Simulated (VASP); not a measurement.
BaTiO3: single point with PBE

BaTiO3:

```
Ba Ti O
1.0
     4.01932    0.00000    0.00000
     0.00000    4.01932    0.00000
     0.00000    0.00000    4.01932
Ba Ti O
1 1 3
Direct
  0.50000 0.50000 0.50000
  0.00000 0.00000 0.00000
  0.50000 0.00000 0.00000
  0.00000 0.50000 0.00000
  0.00000 0.00000 0.50000
```

```yaml
Program: VASP 6.6.1
Task: single point
Functional: PBE
Potentials_or_basis: VASP PAW PBE potentials, release 64 (Ba_sv, Ti_sv, O)
Cutoff: 600 eV
k_mesh: 8 × 8 × 8
Occupations: gaussian, width 0.02 eV
Spin: no spin polarisation
Dipole_correction: no
Further_INCAR_settings: ALGO = Normal; EDIFF = 1e-06; NBANDS = 28
```

```
Pressure               : 1.5 GPa
Band gap on the k mesh : 1.72 eV (least direct gap 1.88 eV)
```

Levels at points of the mesh, in eV from the valence-band top:
| k point | band 17 | band 18 | band 19 | band 20 | band 21 | band 22 | band 23 | band 24 |
| --- | --- | --- | --- | --- | --- | --- | --- | --- |
| (0.00, 0.00, 0.00) | -1.07 | -0.16 | -0.16 | -0.16 | 1.72 | 1.72 | 1.72 | 3.82 |
| (0.50, 0.00, 0.00) | -1.81 | -1.81 | -0.71 | -0.71 | 1.87 | 3.42 | 3.42 | 3.82 |
| (0.50, 0.50, 0.00) | -1.72 | -0.88 | -0.88 | -0.09 | 3.43 | 3.43 | 3.84 | 4.65 |
| (0.50, 0.50, 0.50) | -2.41 | 0.00 | 0.00 | 0.00 | 4.08 | 4.08 | 4.08 | 6.67 |

Wall time 68 s on 1 thread of Intel(R) Xeon(R) Processor (Emerald Rapids) (shared host), peak memory 0.23 GiB.

Caveat: spin-orbit coupling is left out, which moves the levels of the heavy elements. A k mesh can miss the band edges.
